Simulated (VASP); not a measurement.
# CoO (F-43m) in VASP: a series of runs

Runs on CoO. Level: PBE. Tasks: single point.

All numbers are computed with VASP 6.6.1; they aren't measurements. Logs are shortened: lines on timing, memory, paths and dates and some standing lists are left out, and cuts for length are marked.

## Step 1: The cell of the first run

Symmetry: F-43m, No. 216, cubic system. The conventional cell has a = 4.779 Å, b = 4.779 Å, c = 4.779 Å, α = 90.00°, β = 90.00°, γ = 90.00°. Co (site symmetry -43m) has 4 O at 2.07 Å within 2.7 Å. O (site symmetry -43m) has 4 Co at 2.07 Å within 2.7 Å.

## Step 2: Single point, PBE, collinear spin, ferromagnetic start

File INCAR:

```
SYSTEM = CoO
ALGO = Normal ; EDIFF = 1E-6
ENCUT = 520 ; GGA = PE
ISIF = 2 ; ISMEAR = -1
ISPIN = 2 ; LASPH = .TRUE.
LCHARG = .TRUE. ; LELF = .TRUE.
LMAXMIX = 4 ; LORBIT = 11
LREAL = .FALSE. ; LVHAR = .TRUE.
LWAVE = .FALSE. ; MAGMOM = 2 0
NBANDS = 18 ; NELM = 150
PREC = Accurate ; SIGMA = 0.05
```

File KPOINTS:

```
k-points
0
G
  10 10 10
  0 0 0
```

File POSCAR:

```
CoO
1.0
    0.0000000000      2.3896072712      2.3896072712
    2.3896072712      0.0000000000      2.3896072712
    2.3896072712      2.3896072712      0.0000000000
Co O
1 1
Direct
    0.0000000000      0.0000000000      0.0000000000
    0.2500000000      0.2500000000      0.2500000000
```

Potentials or basis: VASP PAW PBE potentials, release 64 (Co, O).

Launch:

```console
$ cat potpaw_PBE.64/Co/POTCAR potpaw_PBE.64/O/POTCAR > POTCAR
$ mpirun -np 1 vasp_std > vasp.out
```

OUTCAR:

```text
SYSTEM = CoO
   EDIFF = 1E-6
   ENCUT = 520
   GGA = PE
   ISIF = 2
   ISMEAR = -1
   ISPIN = 2
   LASPH = .TRUE.
   LORBIT = 11
   LREAL = .FALSE.
   NELM = 150
   PREC = Accurate

 ion  position               nearest neighbor table
   1  0.000  0.000  0.000-   2 2.07   2 2.07   2 2.07   2 2.07
   2  0.250  0.250  0.250-   1 2.07   1 2.07   1 2.07   1 2.07

  LATTYP: Found a face centered cubic cell.
 ALAT       =     4.7792145424

  Lattice vectors:

 A1 = (   0.0000000000,   2.3896072712,   2.3896072712)
 A2 = (   2.3896072712,   0.0000000000,   2.3896072712)
 A3 = (   2.3896072712,   2.3896072712,   0.0000000000)

Analysis of symmetry for initial positions (statically):
=====================================================================
 Subroutine PRICEL returns:
 Original cell was already a primitive cell.

 Routine SETGRP: Setting up the symmetry group for a
 face centered cubic supercell.

 Subroutine GETGRP returns: Found 24 space group operations
 (whereof 24 operations were pure point group operations)
 out of a pool of 48 trial point group operations.

The static configuration has the point symmetry T_d .

Analysis of symmetry for dynamics (positions and initial velocities):
=====================================================================
 Subroutine PRICEL returns:
 Original cell was already a primitive cell.

 Routine SETGRP: Setting up the symmetry group for a
 face centered cubic supercell.

 Subroutine GETGRP returns: Found 24 space group operations
 (whereof 24 operations were pure point group operations)
 out of a pool of 48 trial point group operations.

The dynamic configuration has the point symmetry T_d .

Analysis of structural, dynamic, and magnetic symmetry:
=====================================================================
 Subroutine PRICEL returns:
 Original cell was already a primitive cell.

 Routine SETGRP: Setting up the symmetry group for a
 face centered cubic supercell.

 Subroutine GETGRP returns: Found 24 space group operations
 (whereof 24 operations were pure point group operations)
 out of a pool of 48 trial point group operations.

The overall configuration has the point symmetry T_d .

 Subroutine INISYM returns: Found 24 space group operations
 (whereof 24 operations are pure point group operations),
 and found     1 'primitive' translations

----------------------------------------------------------------------------------------

                                     Primitive cell

  volume of cell :      27.2904

  direct lattice vectors                    reciprocal lattice vectors
     0.000000000  2.389607271  2.389607271    -0.209239403  0.209239403  0.209239403
     2.389607271  0.000000000  2.389607271     0.209239403 -0.209239403  0.209239403
     2.389607271  2.389607271  0.000000000     0.209239403  0.209239403 -0.209239403

  length of vectors
     3.379415012  3.379415012  3.379415012     0.362413278  0.362413278  0.362413278

  position of ions in fractional coordinates (direct lattice)
     0.000000000  0.000000000  0.000000000
     0.250000000  0.250000000  0.250000000

  ion indices of the primitive-cell ions
   primitive index   ion index
                 1           1
                 2           2

----------------------------------------------------------------------------------------

 KPOINTS: k-points

Automatic generation of k-mesh.
 Grid dimensions read from file:
 generate k-points for:   10   10   10

 Generating k-lattice:

  Cartesian coordinates                     Fractional coordinates (reciprocal lattice)
    -0.020923940  0.020923940  0.020923940     0.100000000  0.000000000  0.000000000
     0.020923940 -0.020923940  0.020923940     0.000000000  0.100000000  0.000000000
     0.020923940  0.020923940 -0.020923940     0.000000000  0.000000000  0.100000000

  Length of vectors
     0.036241328  0.036241328  0.036241328

  Shift w.r.t. Gamma in fractional coordinates (k-lattice)
     0.000000000  0.000000000  0.000000000

 Subroutine IBZKPT returns following result:
 ===========================================

 Found     47 irreducible k-points:

 Following reciprocal coordinates:
            Coordinates               Weight
  0.000000  0.000000  0.000000      1.000000
  0.100000  0.000000  0.000000      8.000000
  0.200000  0.000000  0.000000      8.000000
  0.300000  0.000000  0.000000      8.000000
  0.400000  0.000000  0.000000      8.000000
  0.500000  0.000000  0.000000      4.000000
[... 16 lines left out ...]
  0.300000  0.300000  0.000000      6.000000
  0.400000  0.300000  0.000000     24.000000
 [... further k-points ...]
   k-points           NKPTS =     47   k-points in BZ     NKDIM =     47   number of bands    NBANDS=     18
   number of dos      NEDOS =    301   number of ions     NIONS =      2
   total plane-waves  NPLWV =  21952
   dimension x,y,z NGX =    28 NGY =   28 NGZ =   28
   dimension x,y,z NGXF=    56 NGYF=   56 NGZF=   56
   ions per type =               1   1
   NGX,Y,Z   is equivalent  to a cutoff of  13.77, 13.77, 13.77 a.u.
   NGXF,Y,Z  is equivalent  to a cutoff of  27.55, 27.55, 27.55 a.u.
 SYSTEM =  CoO
   PREC   = accura    normal or accurate (medium, high low for compatibility)
   ISTART =      0    job   : 0-new  1-cont  2-samecut
   ICHARG =      2    charge: 1-file 2-atom 10-const
   ISPIN  =      2    spin polarized calculation?
   LNONCOLLINEAR =      F non collinear calculations
   LSORBIT =      F    spin-orbit coupling
   LASPH  =      T    aspherical Exc in radial PAW
   ENCUT  =  520.0 eV  38.22 Ry    6.18 a.u.   6.28  6.28  6.28*2*pi/ulx,y,z
   NELM   =    150;   NELMIN=  2; NELMDL= -5     # of ELM steps
   EDIFF  = 0.1E-05   stopping-criterion for ELM
   LREAL  =      F    real-space projection
   EDIFFG = 0.1E-04   stopping-criterion for IOM
   NSW    =      0    number of steps for IOM
   IBRION =     -1    ionic relax: 0-MD 1-quasi-New 2-CG
   NFREE  =      0    steps in history (QN), initial steepest desc. (CG)
   ISIF   =      2    stress and relaxation
   ISYM   =      2    0-nonsym 1-usesym 2-fastsym
   POTIM  = 0.5000    time-step for ionic-motion
   TEBEG  =    0.0;   TEEND  =   0.0 temperature during run
   PSTRESS=    0.0 pullay stress
   NELECT =      15.0000    total number of electrons
   NUPDOWN=      -1.0000    fix difference up-down
   EMIN   =  10.00;   EMAX   =-10.00  energy-range for DOS
   EFERMI =   0.00;   METHOD = LEGACY
   ISMEAR =    -1;   SIGMA  =   0.05  broadening in eV -4-tet -1-fermi 0-gaus
   EFERMI_NEDOS =   21; number of points for ismear=-14 and -15
   IALGO  =     38    algorithm
   IMIX   =      4    mixing-type and parameters
     AMIX     =   0.40;   BMIX     =  1.00
     AMIX_MAG =   1.60;   BMIX_MAG =  1.00
  volume/ion in A,a.u.               =      13.65        92.08
  Fermi-wavevector in a.u.,A,eV,Ry     =   1.341020  2.534161 24.467843  1.798336
  Thomas-Fermi vector in A             =   2.469287
   LORBIT       =     11    0 simple, 1 ext, 2 COOP (PROOUT), +10 PAW based schemes
   GGA     = PE    functional components
   LHFCALC =     F    Hartree Fock is set to
   AEXX    =    0.0000 exact exchange contribution
   IVDW    =     0    specifies the selected vdW correction
   LEPSILON=     F    determine dielectric tensor
   LRPA    =     F    only Hartree local field effects (RPA)
 spin polarized calculation
  energy-cutoff  :      520.00
  volume of cell :       27.29
 maximum number of plane-waves:       754
 NGX is ok and might be reduce to    28
   NGX = 13   NGY = 13   NGZ = 13

 number of electron      14.9999999 magnetization       2.9979459

 Free energy of the ion-electron system (eV)
  ---------------------------------------------------
  ext. energy  EPLUGINS =         0.00000000
  ---------------------------------------------------
  free energy    TOTEN  =       -13.11577435 eV

  energy without entropy =      -13.10498899  energy(sigma->0) =      -13.11038167

 E-fermi :   4.0564     XC(G=0): -10.2564

 val. band max:        4.0324918075   @ k =  -0.4000   0.5000   0.1000
 cond. band min:       4.0900244554   @ k =   0.5000   0.5000   0.0000
 fundamental gap:      0.0575326478
 Fermi energy:         4.0563726327

 spin component 1

 k-point     1 :       0.0000    0.0000    0.0000
  band No.  band energies     occupation
      1     -14.6307      1.00000
      2      -1.0893      1.00000
      3      -1.0893      1.00000
      4      -1.0893      1.00000
      5       1.9688      1.00000
      6       1.9688      1.00000
[... 10 lines left out ...]
     17      22.9558      0.00000
     18      25.0260      0.00000
[... 463 lines left out ...]
 k-point    24 :       0.4000    0.3000    0.0000
  band No.  band energies     occupation
      1     -14.1815      1.00000
      2      -1.7119      1.00000
      3      -0.5690      1.00000
      4      -0.5429      1.00000
      5       1.3106      1.00000
      6       2.1052      1.00000
[... 10 lines left out ...]
     17      28.3923      0.00000
     18      30.0447      0.00000

 [... further k-points ...]

 spin component 2

 k-point     1 :       0.0000    0.0000    0.0000
  band No.  band energies     occupation
      1     -14.0713      1.00000
      2       0.2911      1.00000
      3       0.2911      1.00000
      4       0.2912      1.00000
      5       3.6731      0.99953
      6       3.6734      0.99953
[... 10 lines left out ...]
     17      23.3544      0.00000
     18      25.3969      0.00000
[... 463 lines left out ...]
 k-point    24 :       0.4000    0.3000    0.0000
  band No.  band energies     occupation
      1     -13.5954      1.00000
      2      -0.9812      1.00000
      3       0.4440      1.00000
      4       0.5138      1.00000
      5       3.5403      0.99997
      6       3.8890      0.96601
[... 10 lines left out ...]
     17      28.9172      0.00000
     18      30.5476      0.00000

 [... further k-points ...]
[... 5 lines left out ...]
  --------------------------------------------------------------------------------------
  -------------------------------------------------------------------------------------
  Total       -2.7650531     -2.7650531     -2.7650531      0.0000000      0.0000000      0.0000000
  in kB     -162.3321225   -162.3321225   -162.3321225      0.0000000      0.0000000      0.0000000
  external PRESSURE =    -162.3321225 kB  Pullay stress =       0.0000000 kB

 VOLUME and BASIS-vectors are now :
 -----------------------------------------------------------------------------
  energy-cutoff  :      520.00
  volume of cell :       27.29
      direct lattice vectors                 reciprocal lattice vectors
     0.000000000  2.389607271  2.389607271    -0.209239403  0.209239403  0.209239403
     2.389607271  0.000000000  2.389607271     0.209239403 -0.209239403  0.209239403
     2.389607271  2.389607271  0.000000000     0.209239403  0.209239403 -0.209239403

 POSITION                                       TOTAL-FORCE (eV/Angst)
 -----------------------------------------------------------------------------------
      0.00000      0.00000      0.00000        -0.000000     -0.000000     -0.000000
      1.19480      1.19480      1.19480         0.000000      0.000000      0.000000
 -----------------------------------------------------------------------------------
    total drift:                                0.000000      0.000000      0.000000

  FREE ENERGIE OF THE ION-ELECTRON SYSTEM (eV)
  ---------------------------------------------------
  free  energy   TOTEN  =       -13.1157743492 eV

  energy  without entropy=      -13.1049889937  energy(sigma->0) =      -13.11038167

 total charge

# of ion       s       p       d       tot
------------------------------------------
    1        0.296   0.321   7.099   7.716
    2        1.551   3.370   0.000   4.921
--------------------------------------------------
tot          1.847   3.691   7.099  12.637

 magnetization (x)

# of ion       s       p       d       tot
------------------------------------------
    1        0.020   0.039   2.507   2.566
    2        0.019   0.296   0.000   0.315
--------------------------------------------------
tot          0.039   0.335   2.507   2.881
```

Run time: 35 s. Hardware: 1 thread of Intel Xeon 6975P-C (Granite Rapids), shared host; peak memory 0.19 GiB.

Results:

* Free energy: -13.1158 eV
* Pressure: -16.2 GPa
* Net moment: 3.00 μB per cell
* Site moments: Co +2.57; O +0.32 μB
* Valence electrons inside the program's atomic spheres: Co 7.72; O 4.92

Levels at points of the mesh, in eV from the Fermi level:
Spin up:
```
           k point  band 6  band 7  band 8  band 9  band 10  band 11  band 12  band 13
(0.00, 0.00, 0.00)   -2.09   -0.10   -0.10   -0.10    -0.04    12.93    12.93    12.93
(0.50, 0.00, 0.00)   -2.11   -2.11   -0.74   -0.74     4.98     6.37    12.48    12.48
(0.50, 0.50, 0.00)   -1.87   -1.86   -1.86   -1.53     4.79     8.36    10.44    12.77
```
Spin down:
```tsv
k point	band 3	band 4	band 5	band 6	band 7	band 8	band 9	band 10
(0.00, 0.00, 0.00)	-3.77	-3.77	-0.38	-0.38	0.55	2.37	2.37	2.37
(0.50, 0.00, 0.00)	-3.63	-3.63	-0.18	-0.18	0.50	1.68	1.68	5.54
(0.50, 0.50, 0.00)	-3.45	-3.45	-0.17	-0.12	0.03	1.08	1.08	5.76
```

Caveat: a cell with one magnetic atom can't hold antiferromagnetic order, which such compounds often take; semilocal functionals often make such compounds metallic where correlation or magnetic order opens a gap, which also shifts bond lengths.

(Part 1 of 2 ends here.)
